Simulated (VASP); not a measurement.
A run of VASP 6.6.1 is set up as follows.

The input INCAR:

```
ALGO = Normal ; EDIFF = 1E-6
ENCUT = 600 ; GGA = PS
GGA_COMPAT = False ; ISIF = 2
ISMEAR = 1 ; ISPIN = 2
LASPH = True ; LCHARG = False
LMAXMIX = 4 ; LORBIT = 11
LREAL = False ; LWAVE = False
MAGMOM = 0 1 ; NBANDS = 22
NELM = 200 ; PREC = Accurate
SIGMA = 0.1
```

The input KPOINTS:

```
k-points
0
Gamma
  9 9 9
```

Contents of POSCAR:

```
TiNi
1.0
    2.9880660000      0.0000000000      0.0000000000
    0.0000000000      2.9880660000      0.0000000000
    0.0000000000      0.0000000000      2.9880660000
Ti Ni
1 1
Direct
    0.5000000000      0.5000000000      0.5000000000
    0.0000000000      0.0000000000      0.0000000000
```

Potentials or basis: VASP PAW PBE potentials, release 64 (Ti_sv, Ni).

Command:

```sh
$ cat potpaw_PBE.64/Ti_sv/POTCAR potpaw_PBE.64/Ni/POTCAR > POTCAR
$ mpirun -np 1 vasp_std > vasp.out
```

Predict the net moment.

0.09 μB per cell.

What does it give for the pressure?

-3.5 GPa.

Predict the site moments.

Ti +0.04; Ni +0.04 μB.

Caveat: the cell stands under tension; the moments typed at the start vanished in this run; the PAW data sets were made with another functional, which shifts forces and pressure a little.

Run time: the PBEsol single point behind this (2 atoms in its input) took 59 s (wall time) on one MPI rank of Intel Xeon (Emerald Rapids). The host was shared with other jobs, which can slow a run.
